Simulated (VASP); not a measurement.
# WSe2 (Cmcm) in VASP: single point with PBE

Aim: the single point of WSe2 with PBE.

Everything below comes from runs of VASP 6.6.1. Logs are shortened: lines on timing, memory, paths and dates and some standing lists are left out, and cuts for length are marked.

**1. The cell of the first run**

The typed cell holds 12 atoms: a = 3.250 Å, b = 5.629 Å, c = 12.826 Å, α = 90.00°, β = 90.00°, γ = 90.00°.

**2. Single point, PBE**

INCAR

```
SYSTEM = WSe2
ALGO = Normal
EDIFF = 1E-6
ENCUT = 500
GGA = PE
GGA_COMPAT = .False.
ISIF = 2
ISMEAR = -1
LASPH = .True.
LCHARG = .False.
LREAL = .False.
LWAVE = .False.
NBANDS = 64
NELM = 120
PREC = Accurate
SIGMA = 0.01
```

KPOINTS

```
k-points
0
Gamma
  5 3 1
  0 0 0
```

POSCAR

```
WSe2
1.0
    3.2499273820      0.0000000284      0.0000000000
   -0.0000000492      5.6290393467      0.0000000000
    0.0000000000      0.0000000000     12.8261208300
W Se
4 8
Direct
    0.0000000000      0.6665863453      0.7500000000
    0.5000000000      0.1665863453      0.7500000000
    0.0000000000      0.3334136547      0.2500000000
    0.5000000000      0.8334136547      0.2500000000
    0.0000000000      0.3332323730      0.8819060083
    0.5000000000      0.8332323730      0.8819060083
    0.0000000000      0.6667676270      0.3819060083
    0.5000000000      0.1667676270      0.3819060083
    0.0000000000      0.3332323730      0.6180939917
    0.5000000000      0.8332323730      0.6180939917
    0.0000000000      0.6667676270      0.1180939917
    0.5000000000      0.1667676270      0.1180939917
```

Potentials or basis: VASP PAW PBE potentials, release 64 (W_sv, Se).

Started as:

```sh
cat potpaw_PBE.64/W_sv/POTCAR potpaw_PBE.64/Se/POTCAR > POTCAR
mpirun -np 1 vasp_std > vasp.out
```

OUTCAR:

```text
SYSTEM = WSe2
   EDIFF = 1E-6
   ENCUT = 500
   GGA = PE
   ISIF = 2
   ISMEAR = -1
   LASPH = .True.
   LREAL = .False.
   NELM = 120
   PREC = Accurate

 ion  position               nearest neighbor table
   1  0.000  0.667  0.750-   6 2.53  10 2.53   6 2.53  10 2.53   9 2.53   5 2.53   2 3.25   2 3.25
                             2 3.25   2 3.25
   2  0.500  0.167  0.750-   5 2.53   9 2.53   5 2.53   9 2.53   6 2.53  10 2.53   1 3.25   1 3.25
                             1 3.25   1 3.25
   3  0.000  0.333  0.250-   8 2.53  12 2.53   8 2.53  12 2.53  11 2.53   7 2.53   4 3.25   4 3.25
                             4 3.25   4 3.25
   4  0.500  0.833  0.250-   7 2.53  11 2.53   7 2.53  11 2.53   8 2.53  12 2.53   3 3.25   3 3.25
                             3 3.25   3 3.25
   5  0.000  0.333  0.882-   2 2.53   2 2.53   1 2.53
   6  0.500  0.833  0.882-   1 2.53   1 2.53   2 2.53
   7  0.000  0.667  0.382-   4 2.53   4 2.53   3 2.53
   8  0.500  0.167  0.382-   3 2.53   3 2.53   4 2.53
   9  0.000  0.333  0.618-   2 2.53   2 2.53   1 2.53
  10  0.500  0.833  0.618-   1 2.53   1 2.53   2 2.53
  11  0.000  0.667  0.118-   4 2.53   4 2.53   3 2.53
  12  0.500  0.167  0.118-   3 2.53   3 2.53   4 2.53

  LATTYP: Found a simple orthorhombic cell.
 ALAT       =     3.2499273820
 B/A-ratio  =     1.7320508076
 C/A-ratio  =     3.9465868995

  Lattice vectors:

 A1 = (   3.2499273820,   0.0000000284,   0.0000000000)
 A2 = (  -0.0000000492,   5.6290393467,   0.0000000000)
 A3 = (   0.0000000000,   0.0000000000,  12.8261208300)

Analysis of symmetry for initial positions (statically):
=====================================================================
 Subroutine PRICEL returns following result:

  LATTYP: Found a hexagonal cell.
 ALAT       =     3.2499273820
 C/A-ratio  =     3.9465868995

  Lattice vectors:

 A1 = (  -3.2499273820,  -0.0000000284,   0.0000000000)
 A2 = (   1.6249637156,  -2.8145196591,   0.0000000000)
 A3 = (   0.0000000000,   0.0000000000,  12.8261208300)

   2 primitive cells build up your supercell.

 Routine SETGRP: Setting up the symmetry group for a
 simple orthorhombic supercell.

 Subroutine GETGRP returns: Found  8 space group operations
 (whereof  4 operations were pure point group operations)
 out of a pool of  8 trial point group operations.

The static configuration has the point symmetry C_2h.
 The point group associated with its full space group is D_2h.

Analysis of symmetry for dynamics (positions and initial velocities):
=====================================================================
 Subroutine PRICEL returns following result:

  LATTYP: Found a hexagonal cell.
 ALAT       =     3.2499273820
 C/A-ratio  =     3.9465868995

  Lattice vectors:

 A1 = (  -3.2499273820,  -0.0000000284,   0.0000000000)
 A2 = (   1.6249637156,  -2.8145196591,   0.0000000000)
 A3 = (   0.0000000000,   0.0000000000,  12.8261208300)

   2 primitive cells build up your supercell.

 Routine SETGRP: Setting up the symmetry group for a
 simple orthorhombic supercell.

 Subroutine GETGRP returns: Found  8 space group operations
 (whereof  4 operations were pure point group operations)
 out of a pool of  8 trial point group operations.

The dynamic configuration has the point symmetry C_2h.
 The point group associated with its full space group is D_2h.

 Subroutine INISYM returns: Found  8 space group operations
 (whereof  4 operations are pure point group operations),
 and found     2 'primitive' translations

----------------------------------------------------------------------------------------

                                     Primitive cell

  volume of cell :     117.3203

  direct lattice vectors                    reciprocal lattice vectors
    -3.249927382 -0.000000028  0.000000000    -0.307699181 -0.177650209  0.000000000
     1.624963716 -2.814519659  0.000000000     0.000000003 -0.355300412  0.000000000
     0.000000000  0.000000000 12.826120830     0.000000000  0.000000000  0.077965896

  length of vectors
     3.249927382  3.249927382 12.826120830     0.355300412  0.355300412  0.077965896

  position of ions in fractional coordinates (direct lattice)
     0.333413655  0.666827309  0.750000000
     0.666586345  0.333172691  0.250000000
     0.666767627  0.333535254  0.881906008
     0.333232373  0.666464746  0.381906008
     0.666767627  0.333535254  0.618093992
     0.333232373  0.666464746  0.118093992

  ion indices of the primitive-cell ions
   primitive index   ion index
                 1           1
                 2           3
                 3           5
                 4           7
                 5           9
                 6          11

----------------------------------------------------------------------------------------

 KPOINTS: k-points

Automatic generation of k-mesh.
 Grid dimensions read from file:
 generate k-points for:    5    3    1

 Generating k-lattice:

  Cartesian coordinates                     Fractional coordinates (reciprocal lattice)
     0.061539837  0.000000001  0.000000000     0.200000000 -0.000000000  0.000000000
    -0.000000001  0.059216735  0.000000000     0.000000000  0.333333333  0.000000000
     0.000000000  0.000000000  0.077965896     0.000000000  0.000000000  1.000000000

  Length of vectors
     0.061539837  0.059216735  0.077965896

  Shift w.r.t. Gamma in fractional coordinates (k-lattice)
     0.000000000  0.000000000  0.000000000

 Subroutine IBZKPT returns following result:
 ===========================================

 Found      6 irreducible k-points:

 Following reciprocal coordinates:
            Coordinates               Weight
  0.000000  0.000000  0.000000      1.000000
  0.200000  0.000000  0.000000      2.000000
  0.400000  0.000000  0.000000      2.000000
  0.000000  0.333333  0.000000      2.000000
  0.200000  0.333333  0.000000      4.000000
  0.400000  0.333333  0.000000      4.000000
   k-points           NKPTS =      6   k-points in BZ     NKDIM =      6   number of bands    NBANDS=     64
   number of dos      NEDOS =    301   number of ions     NIONS =     12
   total plane-waves  NPLWV =  96768
   dimension x,y,z NGX =    24 NGY =   42 NGZ =   96
   dimension x,y,z NGXF=    48 NGYF=   84 NGZF=  192
   ions per type =               4   8
   NGX,Y,Z   is equivalent  to a cutoff of  12.28, 12.40, 12.44 a.u.
   NGXF,Y,Z  is equivalent  to a cutoff of  24.55, 24.81, 24.89 a.u.
 SYSTEM =  WSe2
   PREC   = accura    normal or accurate (medium, high low for compatibility)
   ISTART =      0    job   : 0-new  1-cont  2-samecut
   ICHARG =      2    charge: 1-file 2-atom 10-const
   ISPIN  =      1    spin polarized calculation?
   LNONCOLLINEAR =      F non collinear calculations
   LSORBIT =      F    spin-orbit coupling
   LASPH  =      T    aspherical Exc in radial PAW
   ENCUT  =  500.0 eV  36.75 Ry    6.06 a.u.   5.93 10.26 23.38*2*pi/ulx,y,z
   NELM   =    120;   NELMIN=  2; NELMDL= -5     # of ELM steps
   EDIFF  = 0.1E-05   stopping-criterion for ELM
   LREAL  =      F    real-space projection
   EDIFFG = 0.1E-04   stopping-criterion for IOM
   NSW    =      0    number of steps for IOM
   IBRION =     -1    ionic relax: 0-MD 1-quasi-New 2-CG
   NFREE  =      0    steps in history (QN), initial steepest desc. (CG)
   ISIF   =      2    stress and relaxation
   ISYM   =      2    0-nonsym 1-usesym 2-fastsym
   POTIM  = 0.5000    time-step for ionic-motion
   TEBEG  =    0.0;   TEEND  =   0.0 temperature during run
   PSTRESS=    0.0 pullay stress
   NELECT =     104.0000    total number of electrons
   NUPDOWN=      -1.0000    fix difference up-down
   EMIN   =  10.00;   EMAX   =-10.00  energy-range for DOS
   EFERMI =   0.00;   METHOD = LEGACY
   ISMEAR =    -1;   SIGMA  =   0.01  broadening in eV -4-tet -1-fermi 0-gaus
   EFERMI_NEDOS =   21; number of points for ismear=-14 and -15
   IALGO  =     38    algorithm
   IMIX   =      4    mixing-type and parameters
     AMIX     =   0.40;   BMIX     =  1.00
     AMIX_MAG =   1.60;   BMIX_MAG =  1.00
  volume/ion in A,a.u.               =      19.55       131.95
  Fermi-wavevector in a.u.,A,eV,Ry     =   1.248202  2.358760 21.197987  1.558008
  Thomas-Fermi vector in A             =   2.382299
   LORBIT       =      0    0 simple, 1 ext, 2 COOP (PROOUT), +10 PAW based schemes
   GGA     = PE    functional components
   LHFCALC =     F    Hartree Fock is set to
   AEXX    =    0.0000 exact exchange contribution
   IVDW    =     0    specifies the selected vdW correction
   LEPSILON=     F    determine dielectric tensor
   LRPA    =     F    only Hartree local field effects (RPA)
 non-spin polarized calculation
  energy-cutoff  :      500.00
  volume of cell :      234.64
 maximum number of plane-waves:      5990
 NGX is ok and might be reduce to    24

 number of electron     103.9999984 magnetization

 Free energy of the ion-electron system (eV)
  ---------------------------------------------------
  ext. energy  EPLUGINS =         0.00000000
  ---------------------------------------------------
  free energy    TOTEN  =       -85.91985345 eV

  energy without entropy =      -85.91985345  energy(sigma->0) =      -85.91985345

 E-fermi :   6.9405     XC(G=0): -10.9700

 val. band max:        6.6326390703   @ k =   0.0000   0.0000   0.0000
 cond. band min:       7.5590655546   @ k =   0.4000   0.0000   0.0000
 fundamental gap:      0.9264264843
 Fermi energy:         6.9404610735

 k-point     1 :       0.0000    0.0000    0.0000
  band No.  band energies     occupation
      1     -67.6173      2.00000
      2     -67.6173      2.00000
      3     -67.6050      2.00000
      4     -67.6050      2.00000
      5     -31.9848      2.00000
      6     -31.9848      2.00000
[... 391 lines left out ...]
     63      10.1014      0.00000
     64      10.4060      0.00000

------------------------ aborting loop because EDIFF is reached ----------------------------------------

  FORCE on cell =-STRESS in cart. coord.  units (eV):
  Direction    XX          YY          ZZ          XY          YZ          ZX
  --------------------------------------------------------------------------------------
  -------------------------------------------------------------------------------------
  Total        9.8591421      9.7893938      8.4639652      0.0000000      0.0000000      0.0000000
  in kB       67.3203618     66.8441050     57.7937913      0.0000000      0.0000000      0.0000000
  external PRESSURE =      63.9860860 kB  Pullay stress =       0.0000000 kB

 VOLUME and BASIS-vectors are now :
 -----------------------------------------------------------------------------
  energy-cutoff  :      500.00
  volume of cell :      234.64
      direct lattice vectors                 reciprocal lattice vectors
     3.249927382  0.000000028  0.000000000     0.307699183  0.000000003  0.000000000
    -0.000000049  5.629039347  0.000000000    -0.000000002  0.177650206  0.000000000
     0.000000000  0.000000000 12.826120830     0.000000000  0.000000000  0.077965896

 POSITION                                       TOTAL-FORCE (eV/Angst)
 -----------------------------------------------------------------------------------
     -0.00000      3.75224      9.61959        -0.000000      0.000343      0.000000
      1.62496      0.93772      9.61959        -0.000000      0.000343      0.000000
     -0.00000      1.87680      3.20653         0.000000     -0.000343      0.000000
      1.62496      4.69132      3.20653         0.000000     -0.000343      0.000000
     -0.00000      1.87578     11.31143         0.000000     -0.000252      0.067063
      1.62496      4.69030     11.31143         0.000000     -0.000252      0.067063
     -0.00000      3.75326      4.89837        -0.000000      0.000252      0.067063
      1.62496      0.93874      4.89837        -0.000000      0.000252      0.067063
     -0.00000      1.87578      7.92775         0.000000     -0.000252     -0.067063
      1.62496      4.69030      7.92775         0.000000     -0.000252     -0.067063
     -0.00000      3.75326      1.51469        -0.000000      0.000252     -0.067063
      1.62496      0.93874      1.51469        -0.000000      0.000252     -0.067063
 -----------------------------------------------------------------------------------
    total drift:                                0.000000      0.000000      0.000000

  FREE ENERGIE OF THE ION-ELECTRON SYSTEM (eV)
  ---------------------------------------------------
  free  energy   TOTEN  =       -85.9198534473 eV

  energy  without entropy=      -85.9198534473  energy(sigma->0) =      -85.91985345
```

Run time: 2.2 min. Hardware: 1 thread of Intel Xeon (Emerald Rapids), shared host; peak memory 0.32 GiB.

What came out:

```
Free energy            : -85.9199 eV
Pressure               : 6.4 GPa
Largest force          : 0.067 eV/Å
Band gap on the k mesh : 0.93 eV
```

Forces in eV/Å, atoms in the order of the input:
```
W    0.000  0.000  0.000
W    0.000  0.000  0.000
W    0.000  0.000  0.000
W    0.000  0.000  0.000
Se   0.000  0.000  0.067
Se   0.000  0.000  0.067
Se   0.000  0.000  0.067
Se   0.000  0.000  0.067
Se   0.000  0.000 -0.067
Se   0.000  0.000 -0.067
Se   0.000  0.000 -0.067
Se   0.000  0.000 -0.067
```

Levels at points of the mesh, in eV from the valence-band top:
```csv
k point,band 50,band 51,band 52,band 53,band 54,band 55
"(0.00, 0.00, 0.00)",-1.00,-0.92,0.00,2.33,2.35,2.37
```

Caveat: the k points lie up to 0.49 Å⁻¹ apart; spin-orbit coupling is left out, which moves the levels of the heavy elements; this functional lacks dispersion, which binds layers or chains, so the pressure and a relaxed spacing across them are unreliable. A k mesh can miss the band edges.
